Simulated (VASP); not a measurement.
The system is La.

```
La
1.0
     0.00000    3.43443    3.43443
     3.43443    0.00000    3.43443
     3.43443    3.43443    0.00000
La
2
Direct
  0.87500 0.87500 0.87500
  0.12500 0.12500 0.12500
```

This isn't the form of La at room conditions, which is double hcp.

| Quantity | Value |
| --- | --- |
| Program | VASP 6.6.1 |
| Task | relaxation of cell and atoms |
| Functional | LDA |
| Potentials or basis | VASP PAW LDA potentials, release 64 (La) |
| Cutoff | 500 eV |
| k mesh | 11 × 11 × 11 |
| Occupations | fermi-dirac, width 0.05 eV |
| Spin | no spin polarisation |

At the start: pressure -6.0 GPa; volume 40.51 Å³/atom.

Q: How do energy, volume and symmetry change on relaxing?

A: Over 3 steps the energy falls by 138.0 meV/atom and the volume is 34.50 Å³/atom (-14.8 %); space group Fd-3m (No. 227, to 0.1 Å) before and after.

The path:
| step | energy change (eV) | largest force (eV/Å) | pressure (GPa) | volume (Å³) |
| --- | --- | --- | --- | --- |
| 1 | 0.0000 | 0.0000 | -6.05 | 81.02 |
| 2 | -0.2088 | 0.0000 | 5.03 | 64.38 |
| 3 | -0.2760 | 0.0000 | -0.02 | 69.01 |

Final structure:
```yaml
crystal:
  lattice:
    - [0.00000, 3.25551, 3.25551]
    - [3.25551, 0.00000, 3.25551]
    - [3.25551, 3.25551, 0.00000]
  atoms:
    - { symbol: La, position: [0.87500, 0.87500, 0.87500] }
    - { symbol: La, position: [0.12500, 0.12500, 0.12500] }
```

The LDA cell relaxation behind this (2 atoms in its input) took 3.2 min of wall time on one MPI rank of Intel Xeon 8481C. Launch command: `mpirun -np 1 vasp_std > vasp.out`. The host was shared with other jobs, which can slow a run.
